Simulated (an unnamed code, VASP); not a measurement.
## Na in VASP and in the unnamed code

File INCAR:

```
SYSTEM = Na
PREC     = Accurate       ! precision mode
ENCUT    = 520            ! plane-wave cutoff, eV
EDIFF    = 1E-6           ! SCF threshold, eV
ISMEAR   = -1             ! smearing method
SIGMA    = 0.1            ! smearing width, eV
LREAL    = .FALSE.        ! projectors in reciprocal space
LASPH    = .TRUE.         ! aspherical terms in the spheres
NELM     = 80             ! most SCF steps
ALGO     = Normal         ! electronic algorithm
ISIF     = 2              ! what is computed and relaxed
LWAVE    = .FALSE.        ! write WAVECAR
LCHARG   = .FALSE.        ! write CHGCAR
LDIPOL   = .TRUE.       
IDIPOL   = 3            
DIPOL    = 0.5 0.5 0.500
GGA      = RP             ! functional
IVDW     = 12             ! dispersion correction
NBANDS   = 30             ! bands
```

The input KPOINTS:

```
regular mesh
0
G
  9 9 1
  0 0 0
```

Contents of POSCAR:

```
Na
1.0
    6.4765085789      0.0000000000      0.0000000000
    2.1588361930      4.8273044797      0.0000000000
    0.0000000000      0.0000000000     25.9122000000
Na
6
Direct
    0.0000000000      0.7500000000      0.3859182855
    0.4000000000      0.0500000000      0.4315509713
    0.8000000000      0.3500000000      0.4771836571
    0.2000000000      0.6500000000      0.5228163429
    0.6000000000      0.9500000000      0.5684490287
    0.0000000000      0.2500000000      0.6140817145
```

Input for the unnamed code:

```yaml
crystal:
  lattice:
    - [6.4765085789, 0.0, 0.0]
    - [2.158836193, 4.8273044797, 0.0]
    - [0.0, 0.0, 25.9122]
  atoms:
    - { symbol: Na, position: [0.0, 0.75, 0.3859182855] }
    - { symbol: Na, position: [0.4, 0.05, 0.4315509713] }
    - { symbol: Na, position: [0.8, 0.35, 0.4771836571] }
    - { symbol: Na, position: [0.2, 0.65, 0.5228163429] }
    - { symbol: Na, position: [0.6, 0.95, 0.5684490287] }
    - { symbol: Na, position: [0.0, 0.25, 0.6140817145] }
kpoints:
  mp_grid: { grid: [9, 9, 1] }
scf:
  occupations: { method: fermi_dirac, width: 0.1 }
hamiltonian:
  xc: rpbe
  pseudopotentials: { kind: all_electron, lapw: { basis_error: 0.001 } }
  dispersion: d3bj
output:
  forces: true
  stress: true
  eigenvalues: true
  populations: true
efield:
  axis: 3
  amplitude: 0
  dipole_correction: true
```

Alike in both runs: task single point; functional RPBE; dispersion D3(BJ); k mesh 9 × 9 × 1; occupations fermi-dirac, width 0.1 eV; no spin polarisation.

|  | VASP | unnamed code |
| --- | --- | --- |
| version | VASP 6.6.1 | unnamed code |
| potentials or method | VASP PAW PBE potentials, release 64 (Na_pv), cutoff 520 eV | all-electron LAPW, scalar-relativistic |

The unnamed code gave:

```
gap on the k mesh at the Fermi level (eV) : none
rms of the force components (eV/Å)        : 0.203
```

Question: Which values does VASP return?

Answer: gap on the k mesh at the Fermi level (eV): none; rms of the force components (eV/Å): 0.204.

VASP's potentials were made for PBE, not for RPBE. Atom by atom the forces differ by 0.001 eV/Å (rms over components). A gap of «none» marks a metal or a gap that the smearing closes. The unnamed code ran all-electron here, and VASP with PAW potentials.

Cost of the runs:

|  | VASP | unnamed code |
| --- | --- | --- |
| wall time | not given | 16 s |
| run on | 1 core | 2 threads |
| processor | Intel Xeon Platinum 8259CL (Skylake/Cascade Lake) | Intel Xeon 6975P-C (Granite Rapids) |
| launch command | `mpirun -np 1 vasp_std > vasp.out` | `dft run input.yaml --threads 2 --pin off --max-ram 4096MiB --backend cpu --events-out ev --progress --plain --runs-dir out` |

Each time is that of a single run on a shared host, so it is rough. A time includes anything else that the run computed. The unnamed code was a development build. These times show the scale of the cost.
